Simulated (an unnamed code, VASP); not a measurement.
# Ta2Si: VASP beside the unnamed code

Contents of INCAR:

```
  PREC = Accurate
  ENCUT = 520
  EDIFF = 1E-7
  ISMEAR = 0
  SIGMA = 0.1
  LREAL = False
  LASPH = True
  NELM = 100
  ALGO = Fast
  ISIF = 2
  LWAVE = False
  LCHARG = False
  GGA = PE
  NBANDS = 35
```

Contents of KPOINTS:

```
regular mesh
0
Gamma
  6 6 2
```

POSCAR

```
Ta2Si
1.0
    3.3246959400      0.0000000000      0.0000000000
   -1.6623479700      2.8792711500      0.0000000000
    0.0000000000      0.0000000000      8.5731297800
Ta Si
4 2
Direct
    0.3333333300      0.6666666700      0.5479999800
    0.6666666700      0.3333333300      0.0479999800
    0.3333333300      0.6666666700      0.9520000200
    0.6666666700      0.3333333300      0.4520000200
    0.3333333300      0.6666666700      0.2500000000
    0.6666666700      0.3333333300      0.7500000000
```

Input for the unnamed code:

```yaml
crystal:
  lattice:
    - [3.32469594, 0.0, 0.0]
    - [-1.66234797, 2.87927115, 0.0]
    - [0.0, 0.0, 8.57312978]
  atoms:
    - { symbol: Ta, position: [0.33333333, 0.66666667, 0.54799998] }
    - { symbol: Ta, position: [0.66666667, 0.33333333, 0.04799998] }
    - { symbol: Ta, position: [0.33333333, 0.66666667, 0.95200002] }
    - { symbol: Ta, position: [0.66666667, 0.33333333, 0.45200002] }
    - { symbol: Si, position: [0.33333333, 0.66666667, 0.25] }
    - { symbol: Si, position: [0.66666667, 0.33333333, 0.75] }
basis:
  ecutwfc: 420
kpoints:
  mp_grid: { grid: [6, 6, 2] }
hamiltonian:
  xc: pbe
scf:
  occupations: { method: gaussian, width: 0.1 }
  lower_state_search: "off"
output:
  forces: true
  stress: true
  eigenvalues: true
```

Change from the starting cell: species swapped into the ReB2 type (P6_3/mmc, No. 194).

Alike in both runs: task single point; functional PBE; k mesh 6 × 6 × 2; occupations gaussian, width 0.1 eV; no spin polarisation.

```csv
,VASP,unnamed code
version,VASP 6.6.1,unnamed code
potentials or method,"VASP PAW PBE potentials, release 64 (Ta_pv, Si), cutoff 520 eV","scalar-relativistic, plane waves, PAW"
valence electrons in the cell,52,60
```

|  | VASP | unnamed code | unnamed code less VASP |
| --- | --- | --- | --- |
| gap on the k mesh at the Fermi level (eV) | none | none | - |
| rms of the force components (eV/Å) | 7.439 | 7.358 | -0.0803 |

Atom by atom the forces differ by 0.080 eV/Å (rms over components). A gap of «none» marks a metal or a gap that the smearing closes. VASP's potentials hold 52 valence electrons a cell and the unnamed code's 60, so a difference there can come from the potentials and not from the codes.

The k mesh is coarse, so the values compare programs but aren't converged. Neither program's run includes spin-orbit coupling.

Run times:

|  | VASP | unnamed code |
| --- | --- | --- |
| wall time | not given | 1.4 s |
| run on | 1 core | 1 thread |
| processor | Intel Xeon Platinum 8375C (Ice Lake) | Intel Xeon 6975P-C (Granite Rapids) |
| launch command | `mpirun -np 1 vasp_std > vasp.out` | `dft run input.yaml --threads 1 --pin off --max-ram 2560MiB --backend cpu --events-out ev --progress --plain --runs-dir out` |

Each time is that of a single run on a shared host, so it is rough. A time includes anything else that the run computed. The unnamed code was a development build.
